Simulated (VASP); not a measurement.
Input of a VASP 6.6.1 run:

Contents of INCAR:

```
SYSTEM = Cs
PREC     = Accurate       ! precision mode
ENCUT    = 520            ! plane-wave cutoff, eV
EDIFF    = 1E-7           ! SCF threshold, eV
ISMEAR   = -1             ! smearing method
SIGMA    = 0.08           ! smearing width, eV
LREAL    = .False.        ! projectors in reciprocal space
LASPH    = .True.         ! aspherical terms in the spheres
NELM     = 100            ! most SCF steps
ALGO     = Normal         ! electronic algorithm
ISIF     = 2              ! what is computed and relaxed
LWAVE    = .False.        ! write WAVECAR
LCHARG   = .True.         ! write CHGCAR
GGA      = PE             ! functional
LELF     = .True.         ! ELF
LVHAR    = .True.       
NBANDS   = 10             ! bands
```

KPOINTS

```
Automatic mesh
0
Gamma
  11 11 11
  0 0 0
```

File POSCAR:

```
Cs
1.0
   -2.4762804286      2.4762804286      2.4762804286
    2.4762804286     -2.4762804286      2.4762804286
    2.4762804286      2.4762804286     -2.4762804286
Cs
1
Direct
    0.0000000000      0.0000000000      0.0000000000
```

Potentials or basis: VASP PAW PBE potentials, release 64 (Cs_sv).

Command:

```console
$ cat potpaw_PBE.64/Cs_sv/POTCAR > POTCAR
$ mpirun -np 1 vasp_std > vasp.out
```

Estimate the pressure.

3.3 GPa.

What does it give for the band gap on the k mesh?

Zero (an odd number of electrons rules out a gap without spin polarisation).

Caveat: the cell stands under pressure; spin-orbit coupling is left out, which moves the levels of the heavy elements.

The PBE single point behind this took 7.7 s of wall time on one MPI rank of Intel Xeon 6975P-C (Granite Rapids). The host was shared with other jobs, which can slow a run.
